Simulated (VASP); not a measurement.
Crystal: ScTl2PtN3.

```
Sc Tl Pt N
1.0
     3.29293   -0.00553    0.00680
    -1.65126    2.90107    0.01808
     0.02436    0.08882   12.31382
Sc Tl Pt N
1 2 1 3
Direct
  0.97740 0.95242 0.41042
  0.30415 0.64457 0.86108
  0.63767 0.31066 0.15933
  0.44806 0.75489 0.59719
  0.34271 0.65524 0.30964
  0.64274 0.31969 0.50253
  0.98060 0.02921 0.65980
```

- Program: VASP 6.6.1
- Task: relaxation of cell and atoms
- Functional: PBE
- Potentials or basis: VASP PAW PBE potentials, release 64 (Sc_sv, Tl_d, Pt, N)
- Cutoff: 600 eV
- k mesh: 6 × 6 × 2
- Occupations: gaussian, width 0.2 eV
- Spin: no spin polarisation

At the start: pressure 7.2 GPa; volume 16.79 Å³/atom.

How do energy, volume and symmetry change on relaxing?

Over 65 steps the energy falls by 351.8 meV/atom and the volume is 16.57 Å³/atom (-1.3 %); space group P1 (No. 1, to 0.1 Å) before and after.

The path:
```
step  energy change (eV)  largest force (eV/Å)  pressure (GPa)  volume (Å³)
   1              0.0000                9.4938            7.22       117.52
   3             -1.6881                1.8994           -7.10       123.41
   5             -2.1433                1.4628            2.24       112.82
   7             -2.3062                0.5124            0.58       113.48
   9             -2.3613                0.2647           -0.79       114.33
  11             -2.3796                0.2534            0.43       113.00
  13             -2.3894                0.1271            0.18       113.07
  15             -2.3952                0.0803           -0.13       113.18
  17             -2.3961                0.0619            0.11       112.93
  19             -2.3967                0.0569           -0.11       113.07
  21             -2.3973                0.0548           -0.15       113.06
  23             -2.3980                0.1901            0.12       112.58
  25             -2.3992                0.1052            0.02       112.71
  27             -2.4007                0.1350            0.19       112.20
  29             -2.4020                0.0583           -0.10       112.44
  31             -2.4033                0.0705            0.00       112.21
  33             -2.4047                0.0879            0.30       111.81
  35             -2.4096                0.1562            0.18       111.60
  37             -2.4102                0.1832            0.16       111.52
  39             -2.4154                0.1330           -0.08       111.61
  41             -2.4215                0.1249            0.07       111.41
  43             -2.4266                0.1389            0.14       111.48
  45             -2.4332                0.1531           -0.06       111.94
  47             -2.4433                0.1350           -0.17       112.68
  49             -2.4477                0.1307            0.02       113.06
  51             -2.4526                0.0898            0.17       113.59
  53             -2.4568                0.0976           -0.09       114.60
  55             -2.4594                0.0693            0.06       115.11
  57             -2.4603                0.0599           -0.07       115.46
  59             -2.4610                0.0579           -0.11       115.62
  61             -2.4620                0.0320            0.06       115.75
  63             -2.4623                0.0285           -0.07       115.99
  65             -2.4625                0.0247           -0.04       116.00
```

Final structure:
```
Sc Tl Pt N
1.0
     3.29178   -0.00468   -0.05374
    -1.64746    2.85051   -0.09141
    -0.17775   -0.47757   12.39578
Sc Tl Pt N
1 2 1 3
Cartesian
  -0.0681 -0.0616 4.8819
  -0.2487 0.4560 10.5561
  1.5271 0.7731 1.9973
  -0.0323 1.9356 7.2685
  -0.0882 1.7954 3.7900
  1.5934 0.9453 6.2614
  -0.0178 0.0751 8.2609
```

Caveat: the k points lie up to 0.37 Å⁻¹ apart in the final cell, too coarse for converged energies and pressures of a metal.

The PBE cell relaxation behind this (7 atoms in its input) took 70 min on one MPI rank of Intel Xeon 6975P-C (Granite Rapids). Launch command: `mpirun -np 1 vasp_std > vasp.out`. The host was shared, so the time is rough.
